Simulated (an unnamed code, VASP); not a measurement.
**H4C: VASP beside the unnamed code**

```
C H
1.0
     7.38766    0.00000    0.00000
     0.00000    7.38766    0.00000
     0.00000    0.00000    7.38766
C H
8 32
Cartesian
  0.2525 6.8340 3.9169
  4.7849 2.5869 6.8926
  6.2277 2.8597 3.4164
  2.5173 3.2595 3.8578
  5.6124 6.1742 0.7134
  1.7907 4.8781 0.5526
  3.8824 6.6501 4.8207
  1.1008 1.1963 7.2686
  0.2842 6.0555 4.6873
  0.5089 7.8006 4.3600
  -0.7552 6.8856 3.4942
  0.9710 6.5926 3.1237
  3.7864 2.3301 6.5248
  4.7529 2.7032 7.9828
  5.1067 3.5211 6.4279
  5.4925 1.7928 6.6311
  6.8734 3.1518 4.2527
  6.8469 2.4886 2.5933
  5.6547 3.7311 3.0810
  5.5380 2.0749 3.7450
  2.0377 2.6717 4.6468
  2.9518 2.5751 3.1155
  3.3084 3.8762 4.2981
  1.7759 3.9012 3.3713
  6.4297 6.4256 1.3943
  4.7814 6.8759 0.8596
  5.2723 5.1506 0.9146
  5.9717 6.2444 -0.3234
  0.9522 4.3308 1.0062
  1.9294 5.8356 1.0728
  1.5758 5.0713 -0.5045
  2.7056 4.2774 0.6314
  4.1503 7.5853 5.3226
  4.4920 5.8361 5.2364
  4.0735 6.7422 3.7384
  2.8182 6.4307 4.9919
  0.8557 2.1494 6.7838
  1.8087 1.3737 8.0904
  1.5517 0.5148 6.5386
  0.1890 0.7488 7.6691
```

Alike in both runs: functional PBE; dispersion D3(BJ); k mesh 1 × 1 × 1; occupations fermi-dirac, width 0.02 eV; no spin polarisation.

The unnamed code relaxed the structure, and its values are those at the end. VASP's run is a single point on that final structure, the one shown.

|  | VASP | unnamed code |
| --- | --- | --- |
| version | VASP 6.6.1 | unnamed code |
| potentials or method | VASP PAW PBE potentials, release 64 (C, H) | scalar-relativistic, plane waves, PAW |
| plane-wave cutoff (eV) | 520 | 420 |
| valence electrons in the cell | 64 | 64 |

The unnamed code gave:

```
gap on the k mesh at the Fermi level (eV) : 7.42
rms of the force components (eV/Å)        : 0.061
```

Q: Which values does VASP return?

A: gap on the k mesh at the Fermi level (eV): 7.42; rms of the force components (eV/Å): 0.055.

How long it took:

- unnamed code: 6.5 s of wall time on 1 thread of an AMD EPYC 9B45 (Zen 5), started by `dft run input.yaml --threads 1 --pin off --max-ram 3072MiB --backend cpu --events-out ev --progress --plain --runs-dir out`.

Each time is that of a single run on a host shared with other jobs, which can slow it. The unnamed code's time covers its whole relaxation, of 7 steps. The unnamed code was a development build.
